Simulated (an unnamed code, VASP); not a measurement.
One calculation of BP, two programs

Contents of INCAR:

```
PREC     = Accurate       # precision mode
ENCUT    = 420            # plane-wave cutoff, eV
EDIFF    = 1E-6           # SCF threshold, eV
ISMEAR   = 0              # smearing method
SIGMA    = 0.04           # smearing width, eV
LREAL    = False          # projectors in reciprocal space
LASPH    = True           # aspherical terms in the spheres
NELM     = 120            # most SCF steps
ALGO     = Normal         # electronic algorithm
ISIF     = 2              # what is computed and relaxed
LWAVE    = False          # write WAVECAR
LCHARG   = False          # write CHGCAR
LDIPOL   = True         
IDIPOL   = 3            
DIPOL    = 0.5 0.5 0.643
GGA      = PS             # functional
IVDW     = 12             # dispersion correction
NBANDS   = 11             # bands
GGA_COMPAT= False        
NELMDL   = -8
```

The input KPOINTS:

```
Automatic mesh
0
Gamma
  12 12 1
```

POSCAR

```
BP
1.0
    3.1559616296      0.0000000000      0.0000000000
   -1.5779808148      2.7331429447      0.0000000000
    0.0000000000      0.0000000000     21.3200000000
B P
1 1
Direct
    0.3333333333      0.6666666667      0.6440110460
    0.0000000000      0.0000000000      0.6424031852
```

Input for the unnamed code:

```yaml
crystal:
  lattice:
    - [3.1559616296, 0.0, 0.0]
    - [-1.5779808148, 2.7331429447, 0.0]
    - [0.0, 0.0, 21.32]
  atoms:
    - { symbol: B, position: [0.3333333333, 0.6666666667, 0.644011046] }
    - { symbol: P, position: [0.0, 0.0, 0.6424031852] }
basis:
  ecutwfc: 420
kpoints:
  mp_grid: { grid: [12, 12, 1] }
hamiltonian:
  xc: pbesol
  dispersion: d3bj
  pseudopotentials: { kind: paw, paw: { folder: soft_1 } }
scf:
  occupations: { method: gaussian, width: 0.04 }
  n_extra_bands: 6
  max_iter: 160
output:
  forces: true
  eigenvalues: true
  write_density: true
  write_potential: true
  elf: true
  volumetric_format: npy
efield:
  axis: 3
  dipole_correction: true
```

Alike in both runs: task single point; functional PBEsol; dispersion D3(BJ); k mesh 12 × 12 × 1; occupations gaussian, width 0.04 eV; no spin polarisation.

|  | VASP | unnamed code |
| --- | --- | --- |
| version | VASP 6.6.1 | unnamed code |
| potentials or method | VASP PAW PBE potentials, release 64 (B, P) | scalar-relativistic, plane waves, PAW |
| plane-wave cutoff (eV) | 420 | 420 |
| valence electrons in the cell | 8 | 8 |

The unnamed code gave:

```
gap on the k mesh at the Fermi level (eV) : 0.81
least direct gap on the mesh (eV)         : 0.81
rms of the force components (eV/Å)        : 0.048
```

Estimate VASP's values.

gap on the k mesh at the Fermi level (eV): 0.83; least direct gap on the mesh (eV): 0.83; rms of the force components (eV/Å): 0.047.

VASP's potentials were made for PBE, not for PBEsol, and the unnamed code warns of the same on its side. Atom by atom the forces differ by 0.000 eV/Å (rms over components). The unnamed code's warnings: xc potential rough in thin density.

Time and hardware:

|  | unnamed code | VASP |
| --- | --- | --- |
| wall time | 0.88 s | not given |
| run on | 2 threads | 1 core |
| processor | AMD EPYC 9R45 (Zen 5) | Intel Xeon 8481C |
| launch command | `dft run input.yaml --threads 2 --pin off --max-ram 5120MiB --backend cpu --events-out ev --progress --plain --runs-dir out` | `mpirun -np 1 vasp_std > vasp.out` |

Each run was timed once on a host shared with other jobs, which can slow it. A run may also have computed things that aren't shown. The unnamed code was a development build.
